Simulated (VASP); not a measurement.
Here is a VASP 6.6.1 calculation.

The input INCAR:

```
PREC = Accurate
ENCUT = 500
EDIFF = 1E-6
ISMEAR = 0
SIGMA = 0.1
LREAL = F
LASPH = T
NELM = 200
ALGO = Normal
ISIF = 2
LWAVE = F
LCHARG = T
ISPIN = 2
MAGMOM = 1 0
LORBIT = 11
LMAXMIX = 4
GGA = PE
LELF = T
LVHAR = T
NBANDS = 20
GGA_COMPAT = F
```

Contents of KPOINTS:

```
regular mesh
0
Gamma
  6 6 4
```

File POSCAR:

```
PtBr
1.0
    3.2964932261      0.0000000000      0.0000000000
    0.0000000000      3.2964932261      0.0000000000
    0.0000000000      0.0000000000      4.3207607642
Pt Br
1 1
Direct
    0.5000000000      0.5000000000      0.5000000000
    0.0000000000      0.0000000000      0.0000000000
```

Potentials or basis: VASP PAW PBE potentials, release 64 (Pt, Br).

Run with:

```sh
$ cat potpaw_PBE.64/Pt/POTCAR potpaw_PBE.64/Br/POTCAR > POTCAR
$ mpirun -np 1 vasp_std > vasp.out
```

(1) Estimate the site moments.

(2) Estimate the pressure.

(3) Estimate the net moment.

Answers

(1) Pt +0.47; Br +0.22 μB.

(2) -10.3 GPa.

(3) 0.72 μB per cell.

Caveat: the k points lie up to 0.36 Å⁻¹ apart.

The PBE single point behind this (2 atoms in its input) took 26 s (wall time) on one MPI rank of Intel Xeon (Emerald Rapids). The host was shared, so the time is rough.
